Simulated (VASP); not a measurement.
# Ag2PdS2 (P-3m1) in VASP: notebook

Runs on Ag2PdS2. Level: PBE. Tasks: single point, relaxation of cell and atoms.

Program: VASP 6.6.1. These are calculated values, not measurements. Logs are shortened: lines on timing, memory, paths and dates and some standing lists are left out, and cuts for length are marked.

## (1) The cell of the first run

The structure is trigonal, space group P-3m1 (No. 164). Conventional cell: a = 3.479 Å, b = 3.479 Å, c = 8.772 Å, α = 90.00°, β = 90.00°, γ = 120.00°. Ag (site symmetry 3m) has 9 Ag at 2.82 to 3.48 Å and 3 S at 2.85 Å within 3.7 Å. Pd (site symmetry -3m) has 6 S at 2.43 Å within 3.2 Å. Within 3.2 Å of S (site symmetry 3m) lie 3 Pd at 2.43 Å and 3 Ag at 2.85 Å.

The cell was generated, and may not be a known phase.

## (2) Single point, PBE

The input, INCAR:

```
SYSTEM = Ag2PdS2
ALGO     = Normal         ! electronic algorithm
EDIFF    = 1E-6           ! SCF threshold, eV
ENCUT    = 500            ! plane-wave cutoff, eV
GGA      = PE             ! functional
GGA_COMPAT= .False.      
ISIF     = 2              ! what is computed and relaxed
ISMEAR   = 0              ! smearing method
LASPH    = .True.         ! aspherical terms in the spheres
LCHARG   = .True.         ! write CHGCAR
LELF     = .True.         ! ELF
LREAL    = .False.        ! projectors in reciprocal space
LVHAR    = .True.       
LWAVE    = .False.        ! write WAVECAR
NBANDS   = 30             ! bands
NELM     = 120            ! most SCF steps
PREC     = Accurate       ! precision mode
SIGMA    = 0.15           ! smearing width, eV
```

The input, KPOINTS:

```
k-points
0
Gamma
  3 3 2
  0 0 0
```

The input, POSCAR:

```
Ag2PdS2
1.0
    3.4791945529      0.0000000000      0.0000000000
   -1.7395972764      3.0130708675      0.0000000000
    0.0000000000      0.0000000000      8.7721813379
Ag Pd S
2 1 2
Direct
    0.3333333333      0.6666666667      0.6130002674
    0.6666666667      0.3333333333      0.3869997326
    0.0000000000      0.0000000000      0.0000000000
    0.6666666667      0.3333333333      0.8435195228
    0.3333333333      0.6666666667      0.1564804772
```

Potentials or basis: VASP PAW PBE potentials, release 64 (Ag, Pd, S).

Started as:

```console
$ cat potpaw_PBE.64/Ag/POTCAR potpaw_PBE.64/Pd/POTCAR potpaw_PBE.64/S/POTCAR > POTCAR
$ mpirun -np 1 vasp_std > vasp.out
```

OUTCAR:

```text
SYSTEM = Ag2PdS2
   EDIFF = 1E-6
   ENCUT = 500
   GGA = PE
   ISIF = 2
   ISMEAR = 0
   LASPH = .True.
   LREAL = .False.
   NELM = 120
   PREC = Accurate

 ion  position               nearest neighbor table
   1  0.333  0.667  0.613-   2 2.82   2 2.82   2 2.82   4 2.85   4 2.85   4 2.85
   2  0.667  0.333  0.387-   1 2.82   1 2.82   1 2.82   5 2.85   5 2.85   5 2.85
   3  0.000  0.000  0.000-   4 2.43   5 2.43   5 2.43   4 2.43   4 2.43   5 2.43
   4  0.667  0.333  0.844-   3 2.43   3 2.43   3 2.43   1 2.85   1 2.85   1 2.85
   5  0.333  0.667  0.156-   3 2.43   3 2.43   3 2.43   2 2.85   2 2.85   2 2.85

  LATTYP: Found a hexagonal cell.
 ALAT       =     3.4791945529
 C/A-ratio  =     2.5213253253

  Lattice vectors:

 A1 = (   3.4791945529,   0.0000000000,   0.0000000000)
 A2 = (  -1.7395972764,   3.0130708675,   0.0000000000)
 A3 = (   0.0000000000,   0.0000000000,   8.7721813379)

Analysis of symmetry for initial positions (statically):
=====================================================================
 Subroutine PRICEL returns:
 Original cell was already a primitive cell.

 Routine SETGRP: Setting up the symmetry group for a
 hexagonal supercell.

 Subroutine GETGRP returns: Found 12 space group operations
 (whereof 12 operations were pure point group operations)
 out of a pool of 24 trial point group operations.

The static configuration has the point symmetry D_3d.

Analysis of symmetry for dynamics (positions and initial velocities):
=====================================================================
 Subroutine PRICEL returns:
 Original cell was already a primitive cell.

 Routine SETGRP: Setting up the symmetry group for a
 hexagonal supercell.

 Subroutine GETGRP returns: Found 12 space group operations
 (whereof 12 operations were pure point group operations)
 out of a pool of 24 trial point group operations.

The dynamic configuration has the point symmetry D_3d.

 Subroutine INISYM returns: Found 12 space group operations
 (whereof 12 operations are pure point group operations),
 and found     1 'primitive' translations

----------------------------------------------------------------------------------------

                                     Primitive cell

  volume of cell :      91.9593

  direct lattice vectors                    reciprocal lattice vectors
     3.479194553  0.000000000  0.000000000     0.287422846  0.165943657  0.000000000
    -1.739597276  3.013070868  0.000000000     0.000000000  0.331887315  0.000000000
     0.000000000  0.000000000  8.772181338     0.000000000  0.000000000  0.113996731

  length of vectors
     3.479194553  3.479194553  8.772181338     0.331887315  0.331887315  0.113996731

  position of ions in fractional coordinates (direct lattice)
     0.333333333  0.666666667  0.613000267
     0.666666667  0.333333333  0.386999733
     0.000000000  0.000000000  0.000000000
     0.666666667  0.333333333  0.843519523
     0.333333333  0.666666667  0.156480477

  ion indices of the primitive-cell ions
   primitive index   ion index
                 1           1
                 2           2
                 3           3
                 4           4
                 5           5

----------------------------------------------------------------------------------------

 KPOINTS: k-points

Automatic generation of k-mesh.
 Grid dimensions read from file:
 generate k-points for:    3    3    2

 Generating k-lattice:

  Cartesian coordinates                     Fractional coordinates (reciprocal lattice)
     0.095807615  0.055314552  0.000000000     0.333333333  0.000000000  0.000000000
     0.000000000  0.110629105  0.000000000     0.000000000  0.333333333  0.000000000
     0.000000000  0.000000000  0.056998366     0.000000000  0.000000000  0.500000000

  Length of vectors
     0.110629105  0.110629105  0.056998366

  Shift w.r.t. Gamma in fractional coordinates (k-lattice)
     0.000000000  0.000000000  0.000000000

 Subroutine IBZKPT returns following result:
 ===========================================

 Found      6 irreducible k-points:

 Following reciprocal coordinates:
            Coordinates               Weight
  0.000000  0.000000  0.000000      1.000000
  0.333333 -0.000000  0.000000      6.000000
  0.333333  0.333333  0.000000      2.000000
  0.000000  0.000000  0.500000      1.000000
  0.333333 -0.000000  0.500000      6.000000
  0.333333  0.333333  0.500000      2.000000
   k-points           NKPTS =      6   k-points in BZ     NKDIM =      6   number of bands    NBANDS=     30
   number of dos      NEDOS =    301   number of ions     NIONS =      5
   total plane-waves  NPLWV =  50176
   dimension x,y,z NGX =    28 NGY =   28 NGZ =   64
   dimension x,y,z NGXF=    56 NGYF=   56 NGZF=  128
   ions per type =               2   1   2
   NGX,Y,Z   is equivalent  to a cutoff of  13.38, 13.38, 12.13 a.u.
   NGXF,Y,Z  is equivalent  to a cutoff of  26.76, 26.76, 24.26 a.u.
 SYSTEM =  Ag2PdS2
   PREC   = accura    normal or accurate (medium, high low for compatibility)
   ISTART =      0    job   : 0-new  1-cont  2-samecut
   ICHARG =      2    charge: 1-file 2-atom 10-const
   ISPIN  =      1    spin polarized calculation?
   LNONCOLLINEAR =      F non collinear calculations
   LSORBIT =      F    spin-orbit coupling
   LASPH  =      T    aspherical Exc in radial PAW
   ENCUT  =  500.0 eV  36.75 Ry    6.06 a.u.   6.34  6.34 15.99*2*pi/ulx,y,z
   NELM   =    120;   NELMIN=  2; NELMDL= -5     # of ELM steps
   EDIFF  = 0.1E-05   stopping-criterion for ELM
   LREAL  =      F    real-space projection
   EDIFFG = 0.1E-04   stopping-criterion for IOM
   NSW    =      0    number of steps for IOM
   IBRION =     -1    ionic relax: 0-MD 1-quasi-New 2-CG
   NFREE  =      0    steps in history (QN), initial steepest desc. (CG)
   ISIF   =      2    stress and relaxation
   ISYM   =      2    0-nonsym 1-usesym 2-fastsym
   POTIM  = 0.5000    time-step for ionic-motion
   TEBEG  =    0.0;   TEEND  =   0.0 temperature during run
   PSTRESS=    0.0 pullay stress
   NELECT =      44.0000    total number of electrons
   NUPDOWN=      -1.0000    fix difference up-down
   EMIN   =  10.00;   EMAX   =-10.00  energy-range for DOS
   EFERMI =   0.00;   METHOD = LEGACY
   ISMEAR =     0;   SIGMA  =   0.15  broadening in eV -4-tet -1-fermi 0-gaus
   EFERMI_NEDOS =   21; number of points for ismear=-14 and -15
   IALGO  =     38    algorithm
   IMIX   =      4    mixing-type and parameters
     AMIX     =   0.40;   BMIX     =  1.00
     AMIX_MAG =   1.60;   BMIX_MAG =  1.00
  volume/ion in A,a.u.               =      18.39       124.11
  Fermi-wavevector in a.u.,A,eV,Ry     =   1.280444  2.419688 22.307244  1.639536
  Thomas-Fermi vector in A             =   2.412871
   LORBIT       =      0    0 simple, 1 ext, 2 COOP (PROOUT), +10 PAW based schemes
   GGA     = PE    functional components
   LHFCALC =     F    Hartree Fock is set to
   AEXX    =    0.0000 exact exchange contribution
   IVDW    =     0    specifies the selected vdW correction
   LEPSILON=     F    determine dielectric tensor
   LRPA    =     F    only Hartree local field effects (RPA)
 non-spin polarized calculation
 Gauss-broadening in eV      SIGMA  =   0.15
  energy-cutoff  :      500.00
  volume of cell :       91.96
 maximum number of plane-waves:      2347
 NGX is ok and might be reduce to    28

 number of electron      43.9999996 magnetization

 Free energy of the ion-electron system (eV)
  ---------------------------------------------------
  ext. energy  EPLUGINS =         0.00000000
  ---------------------------------------------------
  free energy    TOTEN  =       -19.22488589 eV

  energy without entropy =      -19.20634430  energy(sigma->0) =      -19.21561509

 E-fermi :   6.7418     XC(G=0): -11.0708

 val. band max:        6.6156421298   @ k =   0.3333   0.3333   0.0000
 cond. band min:       6.8679502706   @ k =   0.3333   0.3333   0.5000
 fundamental gap:      0.2523081408
 Fermi energy:         6.7417961749

 k-point     1 :       0.0000    0.0000    0.0000
  band No.  band energies     occupation
      1      -7.6824      2.00000
      2      -6.4988      2.00000
      3      -0.0241      2.00000
      4       1.4562      2.00000
      5       1.4562      2.00000
      6       1.8354      2.00000
[... 22 lines left out ...]
     29      15.0600      0.00000
     30      16.9091      0.00000

 k-point     2 :       0.3333   -0.0000    0.0000
  band No.  band energies     occupation
      1      -6.7129      2.00000
      2      -6.2268      2.00000
      3       0.6623      2.00000
      4       1.0841      2.00000
      5       1.3418      2.00000
      6       1.6318      2.00000
[... 22 lines left out ...]
     29      14.6321      0.00000
     30      14.7177      0.00000

 k-point     3 :       0.3333    0.3333    0.0000
  band No.  band energies     occupation
      1      -6.0836      2.00000
      2      -6.0836      2.00000
      3       0.9641      2.00000
      4       0.9641      2.00000
      5       1.0210      2.00000
      6       1.6299      2.00000
[... 22 lines left out ...]
     29      13.1020      0.00000
     30      14.2806      0.00000

 k-point     4 :       0.0000    0.0000    0.5000
  band No.  band energies     occupation
      1      -7.6723      2.00000
      2      -6.5196      2.00000
      3       0.3076      2.00000
      4       1.4396      2.00000
      5       1.4396      2.00000
      6       1.5488      2.00000
[... 22 lines left out ...]
     29      14.8924      0.00000
     30      15.1970      0.00000

 k-point     5 :       0.3333   -0.0000    0.5000
  band No.  band energies     occupation
      1      -6.7085      2.00000
      2      -6.2321      2.00000
      3       0.5779      2.00000
      4       1.0522      2.00000
      5       1.3704      2.00000
      6       1.6040      2.00000
[... 22 lines left out ...]
     29      14.7635      0.00000
     30      15.4153      0.00000

 k-point     6 :       0.3333    0.3333    0.5000
  band No.  band energies     occupation
      1      -6.0836      2.00000
      2      -6.0836      2.00000
      3       0.9541      2.00000
      4       0.9541      2.00000
      5       1.1430      2.00000
      6       1.6439      2.00000
[... 22 lines left out ...]
     29      13.5753      0.00000
     30      15.1516      0.00000

------------------------ aborting loop because EDIFF is reached ----------------------------------------

  FORCE on cell =-STRESS in cart. coord.  units (eV):
  Direction    XX          YY          ZZ          XY          YZ          ZX
  --------------------------------------------------------------------------------------
  -------------------------------------------------------------------------------------
  Total       -0.0187225     -0.0187225     -0.1752277     -0.0000000      0.0000000      0.0000000
  in kB       -0.3261966     -0.3261966     -3.0529362     -0.0000000      0.0000000      0.0000000
  external PRESSURE =      -1.2351098 kB  Pullay stress =       0.0000000 kB

 VOLUME and BASIS-vectors are now :
 -----------------------------------------------------------------------------
  energy-cutoff  :      500.00
  volume of cell :       91.96
      direct lattice vectors                 reciprocal lattice vectors
     3.479194553  0.000000000  0.000000000     0.287422846  0.165943657  0.000000000
    -1.739597276  3.013070868  0.000000000     0.000000000  0.331887315  0.000000000
     0.000000000  0.000000000  8.772181338     0.000000000  0.000000000  0.113996731

 POSITION                                       TOTAL-FORCE (eV/Angst)
 -----------------------------------------------------------------------------------
     -0.00000      2.00871      5.37735        -0.000000      0.000000      0.045129
      1.73960      1.00436      3.39483        -0.000000     -0.000000     -0.045129
      0.00000      0.00000      0.00000        -0.000000      0.000000      0.000000
      1.73960      1.00436      7.39951         0.000000      0.000000      0.023758
     -0.00000      2.00871      1.37268         0.000000     -0.000000     -0.023758
 -----------------------------------------------------------------------------------
    total drift:                               -0.000000      0.000000      0.000000

  FREE ENERGIE OF THE ION-ELECTRON SYSTEM (eV)
  ---------------------------------------------------
  free  energy   TOTEN  =       -19.2248858860 eV

  energy  without entropy=      -19.2063443026  energy(sigma->0) =      -19.21561509
```

It took 17 s on 1 thread of Intel Xeon 8481C, shared host; peak memory 0.22 GiB.

Results:

* Free energy: -19.2249 eV
* Pressure: -0.1 GPa
* Largest force: 0.045 eV/Å
* Band gap on the k mesh: zero (bands 22 and 23 overlap by 0.25 eV)

Forces in eV/Å, atoms in the order of the input:
```
Ag   0.000  0.000  0.045
Ag   0.000  0.000 -0.045
Pd   0.000  0.000  0.000
S    0.000  0.000  0.024
S    0.000  0.000 -0.024
```

Levels at points of the mesh, in eV from the Fermi level:
| k point | band 20 | band 21 | band 22 | band 23 | band 24 | band 25 |
| --- | --- | --- | --- | --- | --- | --- |
| (0.00, 0.00, 0.00) | -1.62 | -0.83 | -0.83 | 1.45 | 1.45 | 4.12 |
| (0.00, 0.00, 0.50) | -1.17 | -0.78 | -0.78 | 1.44 | 1.44 | 2.76 |

Caveat: the k points lie up to 0.70 Å⁻¹ apart.

## (3) Single point, PBE

The input, INCAR:

```
SYSTEM = Ag2PdS2
PREC = Accurate
ENCUT = 500
EDIFF = 1E-6
ISMEAR = 0
SIGMA = 0.1
LREAL = .False.
LASPH = .True.
NELM = 120
ALGO = Normal
ISIF = 2
LWAVE = .False.
LCHARG = .True.
GGA = PE
LELF = .True.
LVHAR = .True.
NBANDS = 30
GGA_COMPAT = .False.
```

The input, KPOINTS:

```
regular mesh
0
Gamma
  6 6 2
  0 0 0
```

POSCAR is that of step 2.

Potentials or basis: VASP PAW PBE potentials, release 64 (Ag, Pd, S).

Started as:

```console
$ cat potpaw_PBE.64/Ag/POTCAR potpaw_PBE.64/Pd/POTCAR potpaw_PBE.64/S/POTCAR > POTCAR
$ mpirun -np 1 vasp_std > vasp.out
```

OUTCAR:

```text
SYSTEM = Ag2PdS2
   PREC = Accurate
   ENCUT = 500
   EDIFF = 1E-6
   ISMEAR = 0
   LREAL = .False.
   LASPH = .True.
   NELM = 120
   ISIF = 2
   GGA = PE

 ion  position               nearest neighbor table
   1  0.333  0.667  0.613-   2 2.82   2 2.82   2 2.82   4 2.85   4 2.85   4 2.85
   2  0.667  0.333  0.387-   1 2.82   1 2.82   1 2.82   5 2.85   5 2.85   5 2.85
   3  0.000  0.000  0.000-   4 2.43   5 2.43   5 2.43   4 2.43   4 2.43   5 2.43
   4  0.667  0.333  0.844-   3 2.43   3 2.43   3 2.43   1 2.85   1 2.85   1 2.85
   5  0.333  0.667  0.156-   3 2.43   3 2.43   3 2.43   2 2.85   2 2.85   2 2.85

  LATTYP: Found a hexagonal cell.
 ALAT       =     3.4791945529
 C/A-ratio  =     2.5213253253

  Lattice vectors:

 A1 = (   3.4791945529,   0.0000000000,   0.0000000000)
 A2 = (  -1.7395972764,   3.0130708675,   0.0000000000)
 A3 = (   0.0000000000,   0.0000000000,   8.7721813379)

Analysis of symmetry for initial positions (statically):
=====================================================================
 Subroutine PRICEL returns:
 Original cell was already a primitive cell.

[... 166 lines left out ...]

 val. band max:        6.7247962177   @ k =   0.5000   0.0000   0.0000
 cond. band min:       6.7650313113   @ k =   0.3333   0.1667   0.5000
 fundamental gap:      0.0402350935
 Fermi energy:         6.7281767052

 k-point     1 :       0.0000    0.0000    0.0000
  band No.  band energies     occupation
      1      -7.6454      2.00000
      2      -6.4566      2.00000
      3      -0.0079      2.00000
      4       1.4465      2.00000
      5       1.4465      2.00000
      6       1.8212      2.00000
[... 451 lines left out ...]
     29      13.5806      0.00000
     30      15.1693      0.00000

------------------------ aborting loop because EDIFF is reached ----------------------------------------

  FORCE on cell =-STRESS in cart. coord.  units (eV):
  Direction    XX          YY          ZZ          XY          YZ          ZX
  --------------------------------------------------------------------------------------
  -------------------------------------------------------------------------------------
  Total        0.1223213      0.1223213      0.4196166      0.0000000      0.0000000     -0.0000000
  in kB        2.1311651      2.1311651      7.3108446      0.0000000      0.0000000     -0.0000000
  external PRESSURE =       3.8577249 kB  Pullay stress =       0.0000000 kB

 VOLUME and BASIS-vectors are now :
 -----------------------------------------------------------------------------
  energy-cutoff  :      500.00
  volume of cell :       91.96
      direct lattice vectors                 reciprocal lattice vectors
     3.479194553  0.000000000  0.000000000     0.287422846  0.165943657  0.000000000
    -1.739597276  3.013070868  0.000000000     0.000000000  0.331887315  0.000000000
     0.000000000  0.000000000  8.772181338     0.000000000  0.000000000  0.113996731

 POSITION                                       TOTAL-FORCE (eV/Angst)
 -----------------------------------------------------------------------------------
     -0.00000      2.00871      5.37735        -0.000000      0.000000      0.096439
      1.73960      1.00436      3.39483         0.000000     -0.000000     -0.096439
      0.00000      0.00000      0.00000        -0.000000      0.000000      0.000000
      1.73960      1.00436      7.39951        -0.000000     -0.000000     -0.108685
     -0.00000      2.00871      1.37268         0.000000      0.000000      0.108685
 -----------------------------------------------------------------------------------
    total drift:                               -0.000000      0.000000      0.000000

  FREE ENERGIE OF THE ION-ELECTRON SYSTEM (eV)
  ---------------------------------------------------
  free  energy   TOTEN  =       -18.8386009432 eV

  energy  without entropy=      -18.8227338675  energy(sigma->0) =      -18.83066741
```

stdout:

```text
POSCAR found type information on POSCAR AgPdS
 POSCAR found :  3 types and       5 ions
 scaLAPACK will be used
 LDA part: xc-table for (Slater+PW92), standard interpolation
 POSCAR, INCAR and KPOINTS ok, starting setup
 FFT: planning ... GRIDC
 FFT: planning ... GRID_SOFT
 FFT: planning ... GRID
 WAVECAR not read
 entering main loop
```

Wall time 55 s (1 thread of Intel Xeon (Emerald Rapids), shared host); peak memory 0.22 GiB.

What came out:

```yaml
Free_energy: -18.8386 eV
Pressure: 0.4 GPa
Largest_force: 0.109 eV/Å
Band_gap_on_the_k_mesh: zero (bands 22 and 23 overlap by 0.53 eV)
```

Forces in eV/Å, atoms in the order of the input:
```
Ag   0.000  0.000  0.096
Ag   0.000  0.000 -0.096
Pd   0.000  0.000  0.000
S    0.000  0.000 -0.109
S    0.000  0.000  0.109
```

(Part 1 of 2 ends here.)

The gap in the log of VASP goes by the Fermi energy; the results here count the filled bands.